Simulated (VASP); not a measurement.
# VO2: single point with PBE+U

VO2:

```
CELL_PARAMETERS angstrom
4.10941 0.00000 0.00000
0.00000 4.10941 0.00000
0.00000 0.00000 2.85123
ATOMIC_POSITIONS crystal
V 0.00000 0.00000 0.00000
V 0.50000 0.50000 0.50000
O 0.30017 0.30017 0.00000
O 0.69983 0.69983 0.00000
O 0.80017 0.19983 0.50000
O 0.19983 0.80017 0.50000
```

```json
{
 "Program": "VASP 6.6.1",
 "Task": "single point",
 "Functional": "PBE",
 "Potentials or basis": "VASP PAW PBE potentials, release 64 (V_sv, O)",
 "Cutoff": "600 eV",
 "k mesh": "8 × 8 × 10",
 "Occupations": "gaussian, width 0.02 eV",
 "Spin": "collinear spin, ferromagnetic start",
 "Starting moments": "[-0.86, -0.86, 0.0, 0.0, 0.0, 0.0] μB",
 "Hubbard terms": "V d U = 3.25 eV"
}
```

| Item | Value |
| --- | --- |
| Pressure | 95.9 GPa |
| Largest force | 0.098 eV/Å |
| Band gap on the k mesh | 0.73 eV (least direct gap 1.11 eV) |
| Net moment | -2.00 μB per cell |
| Site moments | V -1.02; O +0.02 μB |
| Valence electrons inside the program's atomic spheres | V 12.04; O 5.22 |

Forces on the atoms (eV/Å):
```
V    0.000  0.000  0.000
V    0.000  0.000  0.000
O    0.069  0.069  0.000
O   -0.069 -0.069  0.000
O    0.069 -0.069  0.000
O   -0.069  0.069  0.000
```

Levels at points of the mesh, in eV from the valence-band top:
Spin up:
```
           k point  band 20  band 21  band 22  band 23  band 24  band 25  band 26  band 27  band 28  band 29
(0.00, 0.00, 0.00)    -4.01    -1.85    -1.31    -1.31    -0.97     1.87     1.87     1.89     2.31     2.70
(0.50, 0.00, 0.00)    -4.67    -3.46    -3.46    -1.92    -1.92     2.89     2.89     3.13     3.13     3.49
(0.50, 0.50, 0.00)    -3.67    -2.86    -2.86    -2.06    -2.06     1.93     1.93     2.36     2.36     3.74
(0.00, 0.00, 0.50)    -4.70    -3.78    -3.78    -2.57    -2.57     3.08     3.08     3.70     3.70     3.73
(0.50, 0.00, 0.50)    -3.99    -3.46    -3.46    -2.32    -2.32     1.42     1.42     3.92     3.92     3.99
(0.50, 0.50, 0.50)    -3.72    -2.84    -2.84    -1.54    -1.54     2.42     2.42     2.97     2.97     3.95
```
Spin down:
```
           k point  band 24  band 25  band 26  band 27  band 28  band 29
(0.00, 0.00, 0.00)    -1.29    -0.90    -0.87     1.17     1.17     1.17
(0.50, 0.00, 0.00)    -1.88    -0.36    -0.36     2.22     2.22     2.69
(0.50, 0.50, 0.00)    -2.09    -1.41    -1.41     1.23     1.23     3.18
(0.00, 0.00, 0.50)    -2.60    -0.73    -0.73     2.48     2.48     3.13
(0.50, 0.00, 0.50)    -2.28    -0.73    -0.73     0.73     0.73     3.40
(0.50, 0.50, 0.50)    -1.53    -0.71    -0.71     1.83     1.83     2.32
```

Eigenvalues of the final occupation matrices:
| site | spin | trace | eigenvalues |
| --- | --- | --- | --- |
| site 1 d | 1 | 1.10 | 0.08 0.14 0.15 0.33 0.40 |
| site 1 d | 2 | 2.08 | 0.17 0.18 0.34 0.46 0.93 |
| site 2 d | 1 | 1.10 | 0.08 0.14 0.15 0.33 0.40 |
| site 2 d | 2 | 2.08 | 0.17 0.18 0.34 0.46 0.93 |

Run time: 3 min on 1 thread of Intel(R) Xeon(R) Platinum 8488C (Sapphire Rapids) (shared host), peak memory 0.39 GiB.

Caveat: the cell stands under pressure. The state reached can hang on the start; a lower one may exist.
